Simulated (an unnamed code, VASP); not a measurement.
One calculation of W, two programs

```
W
1.0
     2.82701    0.00000    0.00000
     0.00000    6.92472    0.00000
     0.00000    0.00000   25.60913
W
14
Cartesian
  1.4135 4.6165 7.5000
  0.0000 2.3082 8.3161
  1.4135 0.0000 9.1322
  0.0000 4.6165 9.9483
  1.4135 2.3082 10.7643
  0.0000 0.0000 11.5804
  1.4135 4.6165 12.3965
  0.0000 2.3082 13.2126
  1.4135 0.0000 14.0287
  0.0000 4.6165 14.8448
  1.4135 2.3082 15.6609
  0.0000 0.0000 16.4770
  1.4135 4.6165 17.2930
  0.0000 2.3082 18.1091
```

Alike in both runs: task single point; functional PBEsol; k mesh 12 × 5 × 1; occupations gaussian, width 0.1 eV; no spin polarisation.

|  | VASP | unnamed code |
| --- | --- | --- |
| version | VASP 6.6.1 | unnamed code |
| potentials or method | VASP PAW PBE potentials, release 64 (W_sv) | scalar-relativistic, plane waves, PAW |
| plane-wave cutoff (eV) | 520 | 420 |
| valence electrons in the cell | 196 | 196 |

|  | VASP | unnamed code | unnamed code less VASP |
| --- | --- | --- | --- |
| gap on the k mesh at the Fermi level (eV) | none | none | - |
| rms of the force components (eV/Å) | 0.486 | 0.488 | +0.0017 |

VASP's potentials were made for PBE, not for PBEsol. Atom by atom the forces differ by 0.011 eV/Å (rms over components). A gap of «none» marks a metal or a gap that the smearing closes.

Neither program's run includes spin-orbit coupling.

Time and hardware:

- unnamed code: 44 s of wall time on 2 threads of an Intel Xeon Platinum 8488C (Sapphire Rapids), started by `dft run input.yaml --threads 2 --pin off --max-ram 5120MiB --backend cpu --events-out ev --progress --plain --runs-dir out`.

Each time is that of a single run on a shared host, so it is rough. A time includes anything else that the run computed. The unnamed code was a development build.
